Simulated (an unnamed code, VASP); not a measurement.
# One calculation of ZrN, two programs

```
CELL_PARAMETERS angstrom
3.24914 0.00000 0.00000
0.00000 3.24914 0.00000
0.00000 0.00000 20.89246
ATOMIC_POSITIONS crystal
Zr 0.00000 0.00000 0.34030
Zr 0.50000 0.50000 0.44581
Zr 0.00000 0.00000 0.55419
Zr 0.50000 0.50000 0.65970
N 0.50000 0.50000 0.33285
N 0.00000 0.00000 0.44377
N 0.50000 0.50000 0.55623
N 0.00000 0.00000 0.66715
```

Alike in both runs: functional PBE; k mesh 12 × 12 × 1; occupations methfessel-paxton of order 1, width 0.1 eV; no spin polarisation.

The unnamed code relaxed the structure, and its values are those at the end. VASP's run is a single point on that final structure, the one shown.

```csv
,VASP,unnamed code
version,VASP 6.6.1,unnamed code
potentials or method,"VASP PAW PBE potentials, release 64 (Zr_sv, N), cutoff 520 eV","scalar-relativistic, plane waves, PAW"
valence electrons in the cell,68,68
```

The unnamed code gave:

- gap on the k mesh at the Fermi level (eV): none
- rms of the force components (eV/Å): 0.001

**Question.** What did VASP give for the same quantities?

**Answer.** gap on the k mesh at the Fermi level (eV): none; rms of the force components (eV/Å): 0.006.

A gap of «none» marks a metal or a gap that the smearing closes. With one functional, cell and mesh, what is left measures potentials, basis and numerics. The unnamed code's warnings: vacuum density over bound, xc potential rough in thin density.

Run times:

- unnamed code: 58 s of wall time on 4 threads of an Intel Xeon 6975P-C (Granite Rapids), started by `dft run input.yaml --threads 4 --pin off --max-ram 10240MiB --backend cpu --events-out ev --progress --plain --runs-dir out`.

Each time is that of a single run on a shared host, so it is rough. The unnamed code's time covers its whole relaxation, of 7 steps. The unnamed code was a development build. These times show the scale of the cost.
